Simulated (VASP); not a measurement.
Input of a VASP 6.6.1 run:

INCAR

```
  PREC = Accurate
  ENCUT = 500
  EDIFF = 1E-7
  ISMEAR = 0
  SIGMA = 0.2
  LREAL = F
  LASPH = T
  NELM = 120
  ALGO = Normal
  ISIF = 3
  LWAVE = F
  LCHARG = F
  GGA = PE
  IBRION = 2
  NSW = 36
  EDIFFG = -0.08
  GGA_COMPAT = F
  NELMIN = 4
```

KPOINTS

```
Automatic mesh
0
Gamma
  4 4 3
```

POSCAR

```
B3As4
1.0
    4.8071994500      0.0000000000      0.0000000000
    0.0000000000      4.8071994500      0.0000000000
    0.0000000000      0.0000000000      4.9755199500
B As
3 4
Direct
    0.0000000000      0.0000000000      0.0000000000
    0.0000000000      0.0000000000      0.5000000000
    0.5000000000      0.5000000000      0.0000000000
    0.2554910200      0.2554910200      0.2597206200
    0.7445089800      0.7445089800      0.2597206200
    0.7445089800      0.2554910200      0.7402793800
    0.2554910200      0.7445089800      0.7402793800
```

Potentials or basis: VASP PAW PBE potentials, release 64 (B, As).

Launch:

```bash
$ cat potpaw_PBE.64/B/POTCAR potpaw_PBE.64/As/POTCAR > POTCAR
$ mpirun -np 1 vasp_std > vasp.out
```

Question: What does it give for the relaxed cell?

Answer: a = 4.505 Å, b = 4.505 Å, c = 5.749 Å, α = 90.00°, β = 90.00°, γ = 90.00°.

Question: Predict the space group after relaxing (to 0.1 Å).

Answer: P-42m (No. 111).

Final structure:
```
B As
1.0
     4.50489    0.00000    0.00000
     0.00000    4.50489    0.00000
     0.00000    0.00000    5.74916
B As
3 4
Cartesian
  0.0000 0.0000 0.0000
  0.0000 0.0000 2.8746
  2.2524 2.2524 0.0000
  1.0719 1.0719 1.2953
  3.4330 3.4330 1.2953
  3.4330 1.0719 4.4539
  1.0719 3.4330 4.4539
```

Caveat: a cell axis changed by over 15 % at a fixed basis, so the end point is rough; an odd number of electrons without spin polarisation forces a metal; a magnetic or distorted state may lie lower.

The PBE cell relaxation behind this (7 atoms in its input) took 4.6 min of wall time on one MPI rank of Intel Xeon 8481C. The host was shared with other jobs.
